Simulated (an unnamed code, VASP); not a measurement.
Two plane-wave programs on Ta4Ge

```
CELL_PARAMETERS angstrom
-2.96736 2.96736 2.96736
2.96736 -2.96736 2.96736
2.96736 2.96736 -2.96736
ATOMIC_POSITIONS crystal
Ta 0.49997 0.49997 0.49997
Ta 0.50003 0.00000 0.00000
Ta 0.00000 0.00000 0.50003
Ta 0.00000 0.50003 0.00000
Ge 0.00000 0.00000 0.00000
```

Change from the starting cell: species swapped into the SiF4 type (I-43m, No. 217).

Alike in both runs: functional PBE; k mesh 4 × 4 × 4; occupations gaussian, width 0.2 eV; no spin polarisation.

The unnamed code relaxed the structure, and its values are those at the end. VASP's run is a single point on that final structure, the one shown.

|  | VASP | unnamed code |
| --- | --- | --- |
| version | VASP 6.6.1 | unnamed code |
| potentials or method | VASP PAW PBE potentials, release 64 (Ta_pv, Ge_d), cutoff 500 eV | scalar-relativistic, plane waves, PAW |
| valence electrons in the cell | 58 | 66 |

```csv
,VASP,unnamed code,unnamed code less VASP
gap on the k mesh at the Fermi level (eV),none,none,-
pressure (GPa),-0.1,-0.2,-0.07
```

A gap of «none» marks a metal or a gap that the smearing closes. VASP's potentials hold 58 valence electrons a cell and the unnamed code's 66, so a difference there can come from the potentials and not from the codes.

The k mesh is coarse, so the values compare programs but aren't converged. Neither program's run includes spin-orbit coupling.

Run times:

|  | unnamed code | VASP |
| --- | --- | --- |
| wall time | 52 s | not given |
| run on | 1 thread | 1 core |
| processor | AMD EPYC 7R43 (Zen 3) | Intel Xeon 6975P-C (Granite Rapids) |
| launch command | `dft run input.yaml --threads 1 --pin off --max-ram 2560MiB --backend cpu --events-out ev --progress --plain --runs-dir out` | `mpirun -np 1 vasp_std > vasp.out` |

Each run was timed once on a shared host, so it is rough. The unnamed code's time covers its whole relaxation, of 7 steps. The unnamed code was a development build. These times show the scale of the cost.
